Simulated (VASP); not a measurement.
Hf2TiO6: single point with PBE

Hf2TiO6:

```
Hf Ti O
1.0
     3.70539    0.00000    0.00000
    -1.85270    3.20896    0.00000
     0.00000    0.00000    9.07632
Hf Ti O
2 1 6
Direct
  0.66667 0.33333 0.83333
  0.33333 0.66667 0.16667
  0.00000 0.00000 0.50000
  0.00000 0.00000 0.75000
  0.33333 0.66667 0.41667
  0.66667 0.33333 0.08333
  0.66667 0.33333 0.58333
  0.00000 0.00000 0.25000
  0.33333 0.66667 0.91667
```

```yaml
Program: VASP 6.6.1
Task: single point
Functional: PBE
Potentials_or_basis: VASP PAW PBE potentials, release 64 (Hf_pv, Ti_sv, O)
Cutoff: 600 eV
k_mesh: 6 × 6 × 2
Occupations: gaussian, width 0.1 eV
Spin: collinear spin
Starting_moments: "[0.0, 0.0, 1.0, 0.0, 0.0, 0.0, 0.0, 0.0, 0.0] μB"
Dipole_correction: no
Further_INCAR_settings: ALGO = Normal; EDIFF = 1e-06; NBANDS = 48
```

| Quantity | Value |
| --- | --- |
| Pressure | -25.4 GPa |
| Largest force | 0.426 eV/Å |
| Band gap on the k mesh | 1.24 eV (least direct gap 1.37 eV) |
| Net moment | 0.00 μB per cell |
| Valence electrons inside the program's atomic spheres | Hf 7.95; Ti 9.73; O 5.02, 4.96, 5.05 (each value once) |

Forces in eV/Å, atoms in the order of the input:
```
Hf   0.000  0.000 -0.308
Hf   0.000  0.000  0.308
Ti   0.000  0.000  0.000
O    0.000  0.000 -0.336
O    0.000  0.000  0.426
O    0.000  0.000 -0.028
O    0.000  0.000 -0.426
O    0.000  0.000  0.336
O    0.000  0.000  0.028
```

Levels at points of the mesh, in eV from the valence-band top:
Spin up:
```tsv
k point	band 30	band 31	band 32	band 33	band 34	band 35	band 36	band 37	band 38	band 39
(0.00, 0.00, 0.00)	-1.59	-1.59	-0.60	-0.60	-0.59	1.24	1.24	2.65	3.26	3.26
(0.50, 0.00, 0.00)	-1.50	-1.49	-1.44	-1.36	0.00	1.37	1.45	2.15	2.73	3.15
(0.00, 0.00, 0.50)	-1.24	-1.07	-1.07	-0.96	-0.96	1.27	1.27	2.66	3.34	3.34
(0.50, 0.00, 0.50)	-1.49	-1.38	-1.26	-0.68	-0.46	1.37	1.43	2.21	2.82	3.15
```
Spin down:
```
           k point  band 32  band 33  band 34  band 35  band 36  band 37
(0.00, 0.00, 0.00)    -0.60    -0.60    -0.59     1.24     1.24     2.65
(0.50, 0.00, 0.00)    -1.44    -1.36     0.00     1.37     1.45     2.15
(0.00, 0.00, 0.50)    -1.07    -0.96    -0.96     1.27     1.27     2.66
(0.50, 0.00, 0.50)    -1.26    -0.68    -0.46     1.37     1.43     2.21
```

Run time: 5.5 min on 1 thread of Oxide Virtual Turin-like Processor, with other jobs on the host, peak memory 0.35 GiB.

Caveat: the cell stands under tension; spin-orbit coupling is left out, which moves the levels of the heavy elements. A k mesh can miss the band edges.
